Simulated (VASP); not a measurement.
A run of VASP 6.6.1 is set up as follows.

File INCAR:

```
PREC = Accurate ; ENCUT = 600
EDIFF = 1E-7 ; ISMEAR = 0
SIGMA = 0.05 ; LREAL = F
LASPH = T ; NELM = 120
ALGO = Normal ; ISIF = 3
LWAVE = F ; LCHARG = F
IBRION = 2 ; NSW = 80
EDIFFG = -0.03 ; GGA_COMPAT = F
NELMIN = 4
```

The input KPOINTS:

```
regular mesh
0
Gamma
  5 5 5
```

POSCAR

```
HfRe3
1.0
    4.0350000000      0.0000000000      0.0000000000
    0.0000000000      4.0350000000      0.0000000000
    0.0000000000      0.0000000000      4.0350000000
Hf Re
1 3
Direct
    0.0000000000      0.0000000000      0.0000000000
    0.0000000000      0.5000000000      0.5000000000
    0.5000000000      0.0000000000      0.5000000000
    0.5000000000      0.5000000000      0.0000000000
```

Potentials or basis: VASP PAW LDA potentials, release 64 (Hf_pv, Re).

Command:

```console
$ cat potpaw_LDA.64/Hf_pv/POTCAR potpaw_LDA.64/Re/POTCAR > POTCAR
$ mpirun -np 1 vasp_std > vasp.out
```

(1) Predict the relaxed volume.

(2) Predict the space group after relaxing (to 0.1 Å).

(3) What does it give for the band gap on the k mesh?

Results:

(1) 15.57 Å³/atom.

(2) Pm-3m (No. 221).

(3) zero (an odd number of electrons rules out a gap without spin polarisation).

Caveat: spin-orbit coupling is left out, which moves the levels of the heavy elements.

Run time: the LDA cell relaxation behind this (4 atoms in its input) needed 52 s on one MPI rank of Intel Xeon 8481C. The host was shared, so the time is rough.
